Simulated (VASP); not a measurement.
# CoO (F-43m) in VASP: further runs

Runs on CoO. Level: r2SCAN. Tasks: single point, relaxation of cell and atoms.

Program: VASP 6.6.1. These are calculated values, not measurements. Logs are shortened: lines on timing, memory, paths and dates and some standing lists are left out, and cuts for length are marked.

### Step 1. The cell of the first run

It takes space group F-43m (No. 216, cubic). Conventional cell: a = 4.320 Å, b = 4.320 Å, c = 4.320 Å, α = 90.00°, β = 90.00°, γ = 90.00°. Within 2.5 Å of Co (site symmetry -43m) lie 4 O at 1.87 Å. O (site symmetry -43m) has 4 Co at 1.87 Å within 2.5 Å.

### Step 2. Single point, r2SCAN

File POSCAR:

```
CoO
1.0
    0.0000000000      2.1598293986      2.1598293986
    2.1598293986      0.0000000000      2.1598293986
    2.1598293986      2.1598293986      0.0000000000
Co O
1 1
Direct
    0.0000000000      0.0000000000      0.0000000000
    0.2500000000      0.2500000000      0.2500000000
```

File INCAR.step1:

```
PREC = Accurate
ENCUT = 520
ISMEAR = 0
SIGMA = 0.02
LREAL = F
LASPH = T
NELM = 100
NBANDS = 14
GGA = PE
ALGO = Normal
EDIFF = 1E-4
LWAVE = T
LCHARG = F
```

File INCAR.step2:

```
PREC = Accurate
ENCUT = 520
EDIFF = 1E-6
ISMEAR = 0
SIGMA = 0.02
LREAL = F
LASPH = T
NELM = 100
ALGO = Normal
ISIF = 2
LWAVE = F
LCHARG = F
METAGGA = R2SCAN
LMIXTAU = T
NBANDS = 14
ISTART = 1
```

File KPOINTS:

```
regular mesh
0
Gamma
  14 14 14
```

Potentials or basis: VASP PAW PBE potentials, release 64 (Co, O).

Started as:

```bash
$ cat potpaw_PBE.64/Co/POTCAR potpaw_PBE.64/O/POTCAR > POTCAR
$ cp INCAR.step1 INCAR
$ mpirun -np 1 vasp_std > vasp.out
$ cp INCAR.step2 INCAR
$ mpirun -np 1 vasp_std > vasp.out
```

OUTCAR:

```text
PREC = Accurate
   ENCUT = 520
   EDIFF = 1E-6
   ISMEAR = 0
   LREAL = F
   LASPH = T
   NELM = 100
   ISIF = 2
   METAGGA = R2SCAN
   ISTART = 1

 ion  position               nearest neighbor table
   1  0.000  0.000  0.000-   2 1.87   2 1.87   2 1.87   2 1.87
   2  0.250  0.250  0.250-   1 1.87   1 1.87   1 1.87   1 1.87

  LATTYP: Found a face centered cubic cell.
 ALAT       =     4.3196587972

  Lattice vectors:

 A1 = (   0.0000000000,   2.1598293986,   2.1598293986)
 A2 = (   2.1598293986,   0.0000000000,   2.1598293986)
 A3 = (   2.1598293986,   2.1598293986,   0.0000000000)

Analysis of symmetry for initial positions (statically):
=====================================================================
 Subroutine PRICEL returns:
 Original cell was already a primitive cell.

 Routine SETGRP: Setting up the symmetry group for a
 face centered cubic supercell.

 Subroutine GETGRP returns: Found 24 space group operations
 (whereof 24 operations were pure point group operations)
 out of a pool of 48 trial point group operations.

The static configuration has the point symmetry T_d .

Analysis of symmetry for dynamics (positions and initial velocities):
=====================================================================
 Subroutine PRICEL returns:
 Original cell was already a primitive cell.

 Routine SETGRP: Setting up the symmetry group for a
 face centered cubic supercell.

 Subroutine GETGRP returns: Found 24 space group operations
 (whereof 24 operations were pure point group operations)
 out of a pool of 48 trial point group operations.

The dynamic configuration has the point symmetry T_d .

 Subroutine INISYM returns: Found 24 space group operations
 (whereof 24 operations are pure point group operations),
 and found     1 'primitive' translations

----------------------------------------------------------------------------------------

                                     Primitive cell

  volume of cell :      20.1506

  direct lattice vectors                    reciprocal lattice vectors
     0.000000000  2.159829399  2.159829399    -0.231499766  0.231499766  0.231499766
     2.159829399  0.000000000  2.159829399     0.231499766 -0.231499766  0.231499766
     2.159829399  2.159829399  0.000000000     0.231499766  0.231499766 -0.231499766

  length of vectors
     3.054460028  3.054460028  3.054460028     0.400969356  0.400969356  0.400969356

  position of ions in fractional coordinates (direct lattice)
     0.000000000  0.000000000  0.000000000
[... 83 lines left out ...]
   NFREE  =      0    steps in history (QN), initial steepest desc. (CG)
   ISIF   =      2    stress and relaxation
   ISYM   =      2    0-nonsym 1-usesym 2-fastsym
   POTIM  = 0.5000    time-step for ionic-motion
   TEBEG  =    0.0;   TEEND  =   0.0 temperature during run
   PSTRESS=    0.0 pullay stress
   NELECT =      15.0000    total number of electrons
   NUPDOWN=      -1.0000    fix difference up-down
   EMIN   =  10.00;   EMAX   =-10.00  energy-range for DOS
   EFERMI =   0.00;   METHOD = LEGACY
   ISMEAR =     0;   SIGMA  =   0.02  broadening in eV -4-tet -1-fermi 0-gaus
   EFERMI_NEDOS =   21; number of points for ismear=-14 and -15
   IALGO  =     38    algorithm
   IMIX   =      4    mixing-type and parameters
     AMIX     =   0.40;   BMIX     =  1.00
     AMIX_MAG =   1.60;   BMIX_MAG =  1.00
  volume/ion in A,a.u.               =      10.08        67.99
  Fermi-wavevector in a.u.,A,eV,Ry     =   1.483688  2.803763 29.950898  2.201329
  Thomas-Fermi vector in A             =   2.597318
   LORBIT       =      0    0 simple, 1 ext, 2 COOP (PROOUT), +10 PAW based schemes
   METAGGA = R2SCAN    functional components
   LHFCALC =     F    Hartree Fock is set to
   AEXX    =    0.0000 exact exchange contribution
   IVDW    =     0    specifies the selected vdW correction
   LEPSILON=     F    determine dielectric tensor
   LRPA    =     F    only Hartree local field effects (RPA)
 non-spin polarized calculation
 Gauss-broadening in eV      SIGMA  =   0.02
  energy-cutoff  :      520.00
  volume of cell :       20.15
 maximum number of plane-waves:       553
   NGX = 11   NGY = 11   NGZ = 11

 number of electron      15.0000002 magnetization

 Free energy of the ion-electron system (eV)
  ---------------------------------------------------
  ext. energy  EPLUGINS =         0.00000000
  ---------------------------------------------------
  free energy    TOTEN  =       -20.25747525 eV

  energy without entropy =      -20.25689320  energy(sigma->0) =      -20.25718423

 E-fermi :   7.7256     XC(G=0): -12.7020

 val. band max:        7.7065339217   @ k =   0.5000   0.2857   0.0000
 cond. band min:       7.7265391443   @ k =  -0.4286   0.3571   0.0714
 fundamental gap:      0.0200052225
 Fermi energy:         7.7255509130

 k-point     1 :       0.0000    0.0000    0.0000
  band No.  band energies     occupation
      1     -14.9475      2.00000
      2       0.5505      2.00000
      3       0.5505      2.00000
      4       0.5505      2.00000
      5       5.9046      2.00000
      6       5.9046      2.00000
      7       8.2970      0.00000
      8       9.2384      0.00000
      9       9.2384      0.00000
     10       9.2384      0.00000
     11      23.5686      0.00000
     12      23.5686      0.00000
     13      23.5686      0.00000
     14      29.5006      0.00000
[... 377 lines left out ...]
      1     -14.5078      2.00000
      2      -0.3481      2.00000
      3       0.7463      2.00000
      4       0.7953      2.00000
      5       5.6093      2.00000
      6       6.0632      2.00000
      7       7.8650      0.00000
      8       8.4957      0.00000
      9       8.6789      0.00000
     10      11.2969      0.00000
     11      19.8755      0.00000
     12      22.5534      0.00000
     13      23.2243      0.00000
     14      25.5283      0.00000

 [... further k-points ...]
[... 5 lines left out ...]
  --------------------------------------------------------------------------------------
  -------------------------------------------------------------------------------------
  Total        0.0730184      0.0730184      0.0730184      0.0000000      0.0000000      0.0000000
  in kB        5.8056969      5.8056969      5.8056969      0.0000000      0.0000000      0.0000000
  external PRESSURE =       5.8056969 kB  Pullay stress =       0.0000000 kB

 VOLUME and BASIS-vectors are now :
 -----------------------------------------------------------------------------
  energy-cutoff  :      520.00
  volume of cell :       20.15
      direct lattice vectors                 reciprocal lattice vectors
     0.000000000  2.159829399  2.159829399    -0.231499766  0.231499766  0.231499766
     2.159829399  0.000000000  2.159829399     0.231499766 -0.231499766  0.231499766
     2.159829399  2.159829399  0.000000000     0.231499766  0.231499766 -0.231499766

 POSITION                                       TOTAL-FORCE (eV/Angst)
 -----------------------------------------------------------------------------------
      0.00000      0.00000      0.00000         0.000000      0.000000      0.000000
      1.07991      1.07991      1.07991        -0.000000     -0.000000     -0.000000
 -----------------------------------------------------------------------------------
    total drift:                               -0.000019     -0.000019     -0.000019

  FREE ENERGIE OF THE ION-ELECTRON SYSTEM (eV)
  ---------------------------------------------------
  free  energy   TOTEN  =       -20.2574752543 eV

  energy  without entropy=      -20.2568931996  energy(sigma->0) =      -20.25718423
```

OUTCAR.step1:

```text
PREC = Accurate
   ENCUT = 520
   ISMEAR = 0
   LREAL = F
   LASPH = T
[... 628 lines left out ...]
 -----------------------------------------------------------------------------------
      0.00000      0.00000      0.00000        -0.000000      0.000000     -0.000000
      1.07991      1.07991      1.07991         0.000000     -0.000000      0.000000
 -----------------------------------------------------------------------------------
    total drift:                               -0.000000     -0.000000      0.000000

  FREE ENERGIE OF THE ION-ELECTRON SYSTEM (eV)
  ---------------------------------------------------
  free  energy   TOTEN  =       -13.0821598603 eV

  energy  without entropy=      -13.0818144630  energy(sigma->0) =      -13.08198716
```

OSZICAR.step1:

```text
N       E                     dE             d eps       ncg     rms          rms(c)
DAV:   1     0.823296195981E+02    0.82330E+02   -0.69994E+03  2976   0.122E+03
DAV:   2    -0.106715513303E+02   -0.93001E+02   -0.82270E+02  3218   0.260E+02
DAV:   3    -0.155284413315E+02   -0.48569E+01   -0.47249E+01  3308   0.675E+01
DAV:   4    -0.155902449931E+02   -0.61804E-01   -0.61774E-01  3414   0.740E+00
DAV:   5    -0.155920630804E+02   -0.18181E-02   -0.18180E-02  3330   0.127E+00    0.169E+01
DAV:   6    -0.158939206789E+02   -0.30186E+00   -0.28990E+01  2912   0.868E+01    0.180E+01
DAV:   7    -0.131231888801E+02    0.27707E+01   -0.14466E+01  2954   0.756E+01    0.627E+00
DAV:   8    -0.130813976553E+02    0.41791E-01   -0.48903E-01  3948   0.832E+00    0.144E+00
DAV:   9    -0.130824907777E+02   -0.10931E-02   -0.17432E-02  3026   0.125E+00    0.293E-01
DAV:  10    -0.130823604312E+02    0.13035E-03   -0.42111E-03  4044   0.900E-01    0.131E-01
DAV:  11    -0.130822030455E+02    0.15739E-03   -0.27362E-04  3002   0.204E-01    0.827E-02
DAV:  12    -0.130821598603E+02    0.43185E-04   -0.27415E-04  2954   0.156E-01
   1 F= -.13082160E+02 E0= -.13081987E+02  d E =-.345397E-03
```

Run time: 2 min. Hardware: 1 thread of Intel Xeon 8259CL, shared host; peak memory 0.17 GiB.

What came out:

* Free energy: -20.2575 eV
* Pressure: 0.6 GPa
* Band gap on the k mesh: zero (an odd number of electrons rules out a gap without spin polarisation)

Caveat: the PAW data sets were made with another functional, which shifts forces and pressure a little; an odd number of electrons without spin polarisation forces a metal; a magnetic or distorted state may lie lower; the run has no spin polarisation; semilocal functionals often make such compounds metallic where correlation or magnetic order opens a gap, which also shifts bond lengths. With open d or f shells a metallic result of r2SCAN can be an artefact of self-interaction; +U or a hybrid may open a gap.

### Step 3. Single point, r2SCAN

This run uses another cell than the first one, of 11.72 Å³/atom.

File POSCAR:

```
CoO
1.0
    0.0000000000      2.2712396106      2.2712396106
    2.2712396106      0.0000000000      2.2712396106
    2.2712396106      2.2712396106      0.0000000000
Co O
1 1
Direct
    0.0000000000      0.0000000000      0.0000000000
    0.2500000000      0.2500000000      0.2500000000
```

File INCAR.step1:

```
PREC     = Accurate       # precision mode
ENCUT    = 520            # plane-wave cutoff, eV
ISMEAR   = 0              # smearing method
SIGMA    = 0.02           # smearing width, eV
LREAL    = False          # projectors in reciprocal space
LASPH    = True           # aspherical terms in the spheres
NELM     = 60             # most SCF steps
NBANDS   = 14             # bands
GGA      = PE             # functional
ALGO     = Normal         # electronic algorithm
EDIFF    = 1E-4           # SCF threshold, eV
LWAVE    = True           # write WAVECAR
LCHARG   = False          # write CHGCAR
```

File INCAR.step2:

```
PREC     = Accurate       # precision mode
ENCUT    = 520            # plane-wave cutoff, eV
EDIFF    = 1E-6           # SCF threshold, eV
ISMEAR   = 0              # smearing method
SIGMA    = 0.02           # smearing width, eV
LREAL    = False          # projectors in reciprocal space
LASPH    = True           # aspherical terms in the spheres
NELM     = 60             # most SCF steps
ALGO     = Normal         # electronic algorithm
ISIF     = 2              # what is computed and relaxed
LWAVE    = False          # write WAVECAR
LCHARG   = False          # write CHGCAR
METAGGA  = R2SCAN         # meta-GGA
LMIXTAU  = True         
NBANDS   = 14             # bands
ISTART   = 1
```

KPOINTS is that of step 2.

Potentials or basis: VASP PAW PBE potentials, release 64 (Co, O).

Started as:

```bash
$ cat potpaw_PBE.64/Co/POTCAR potpaw_PBE.64/O/POTCAR > POTCAR
$ cp INCAR.step1 INCAR
$ mpirun -np 1 vasp_std > vasp.out
$ cp INCAR.step2 INCAR
$ mpirun -np 1 vasp_std > vasp.out
```

OUTCAR:

```text
PREC = Accurate
   ENCUT = 520
   EDIFF = 1E-6
   ISMEAR = 0
   LREAL = False
   LASPH = True
   NELM = 60
   ISIF = 2
   METAGGA = R2SCAN
   ISTART = 1

 ion  position               nearest neighbor table
   1  0.000  0.000  0.000-   2 1.97   2 1.97   2 1.97   2 1.97
   2  0.250  0.250  0.250-   1 1.97   1 1.97   1 1.97   1 1.97

  LATTYP: Found a face centered cubic cell.
 ALAT       =     4.5424792212

  Lattice vectors:

 A1 = (   0.0000000000,   2.2712396106,   2.2712396106)
 A2 = (   2.2712396106,   0.0000000000,   2.2712396106)
 A3 = (   2.2712396106,   2.2712396106,   0.0000000000)

Analysis of symmetry for initial positions (statically):
=====================================================================
 Subroutine PRICEL returns:
 Original cell was already a primitive cell.

 Routine SETGRP: Setting up the symmetry group for a
 face centered cubic supercell.

 Subroutine GETGRP returns: Found 24 space group operations
 (whereof 24 operations were pure point group operations)
 out of a pool of 48 trial point group operations.

The static configuration has the point symmetry T_d .

Analysis of symmetry for dynamics (positions and initial velocities):
[... 174 lines left out ...]
      7       6.1476      0.00000
      8       6.9711      0.00000
      9       6.9711      0.00000
     10       6.9711      0.00000
     11      20.4957      0.00000
     12      20.4957      0.00000
     13      20.4958      0.00000
     14      26.2541      0.00000
[... 377 lines left out ...]
      1     -15.3276      2.00000
      2      -1.1027      2.00000
      3      -0.1418      2.00000
      4      -0.1014      2.00000
      5       4.0487      2.00000
      6       4.3727      2.00000
      7       5.8374      0.00000
      8       6.3732      0.00000
      9       6.4862      0.00000
     10       8.9302      0.00000
     11      17.0906      0.00000
     12      19.4422      0.00000
     13      20.1192      0.00000
     14      22.2660      0.00000

 [... further k-points ...]

------------------------ aborting loop because EDIFF is reached ----------------------------------------

  FORCE on cell =-STRESS in cart. coord.  units (eV):
  Direction    XX          YY          ZZ          XY          YZ          ZX
  --------------------------------------------------------------------------------------
  -------------------------------------------------------------------------------------
  Total       -3.2645185     -3.2645185     -3.2645185      0.0000000      0.0000000      0.0000000
  in kB     -223.2085700   -223.2085700   -223.2085700      0.0000000      0.0000000      0.0000000
  external PRESSURE =    -223.2085700 kB  Pullay stress =       0.0000000 kB

 VOLUME and BASIS-vectors are now :
 -----------------------------------------------------------------------------
  energy-cutoff  :      520.00
  volume of cell :       23.43
      direct lattice vectors                 reciprocal lattice vectors
     0.000000000  2.271239611  2.271239611    -0.220144100  0.220144100  0.220144100
     2.271239611  0.000000000  2.271239611     0.220144100 -0.220144100  0.220144100
     2.271239611  2.271239611  0.000000000     0.220144100  0.220144100 -0.220144100

 POSITION                                       TOTAL-FORCE (eV/Angst)
 -----------------------------------------------------------------------------------
      0.00000      0.00000      0.00000        -0.000000     -0.000000     -0.000000
      1.13562      1.13562      1.13562         0.000000      0.000000      0.000000
 -----------------------------------------------------------------------------------
    total drift:                               -0.000020     -0.000020     -0.000020

  FREE ENERGIE OF THE ION-ELECTRON SYSTEM (eV)
  ---------------------------------------------------
  free  energy   TOTEN  =       -20.0013646299 eV

  energy  without entropy=      -20.0005260649  energy(sigma->0) =      -20.00094535
```

OUTCAR.step1:

```text
PREC = Accurate
   ENCUT = 520
   ISMEAR = 0
   LREAL = False
   LASPH = True
[... 629 lines left out ...]
      0.00000      0.00000      0.00000        -0.000000      0.000000     -0.000000
      1.13562      1.13562      1.13562         0.000000     -0.000000      0.000000
 -----------------------------------------------------------------------------------
    total drift:                               -0.000000     -0.000000     -0.000000

  FREE ENERGIE OF THE ION-ELECTRON SYSTEM (eV)
  ---------------------------------------------------
  free  energy   TOTEN  =       -12.9356334864 eV

  energy  without entropy=      -12.9349693376  energy(sigma->0) =      -12.93530141
```

OSZICAR.step1:

```text
N       E                     dE             d eps       ncg     rms          rms(c)
DAV:   1     0.840086662524E+02    0.84009E+02   -0.68793E+03  2920   0.117E+03
DAV:   2    -0.980955700405E+01   -0.93818E+02   -0.82031E+02  3244   0.253E+02
DAV:   3    -0.155047120854E+02   -0.56952E+01   -0.55208E+01  3374   0.701E+01
DAV:   4    -0.155762950466E+02   -0.71583E-01   -0.71548E-01  3298   0.792E+00
DAV:   5    -0.155783246848E+02   -0.20296E-02   -0.20296E-02  3468   0.137E+00    0.143E+01
DAV:   6    -0.169597466365E+02   -0.13814E+01   -0.36520E+01  2912   0.876E+01    0.212E+01
DAV:   7    -0.130016292918E+02    0.39581E+01   -0.22135E+01  3008   0.858E+01    0.463E+00
DAV:   8    -0.129357267402E+02    0.65903E-01   -0.73114E-01  3748   0.960E+00    0.150E+00
DAV:   9    -0.129370479331E+02   -0.13212E-02   -0.34039E-02  3764   0.178E+00    0.429E-01
DAV:  10    -0.129361061650E+02    0.94177E-03   -0.10421E-02  4164   0.139E+00    0.181E-01
DAV:  11    -0.129356775895E+02    0.42858E-03   -0.87140E-04  3870   0.340E-01    0.853E-02
DAV:  12    -0.129356334864E+02    0.44103E-04   -0.36688E-04  2978   0.172E-01
   1 F= -.12935633E+02 E0= -.12935301E+02  d E =-.664149E-03
```

Run time: 2.4 min. Hardware: 1 thread of Intel Xeon 8259CL, shared host; peak memory 0.17 GiB.

Results:

* Free energy: -20.0014 eV
* Pressure: -22.3 GPa
* Band gap on the k mesh: zero (an odd number of electrons rules out a gap without spin polarisation)

Caveat: the cell stands under tension; the PAW data sets were made with another functional, which shifts forces and pressure a little; an odd number of electrons without spin polarisation forces a metal; a magnetic or distorted state may lie lower; the run has no spin polarisation; semilocal functionals often make such compounds metallic where correlation or magnetic order opens a gap, which also shifts bond lengths. Spin polarisation is off, so any magnetic state and its effect on volume and gap are missing.

[end of part 1 of 2]
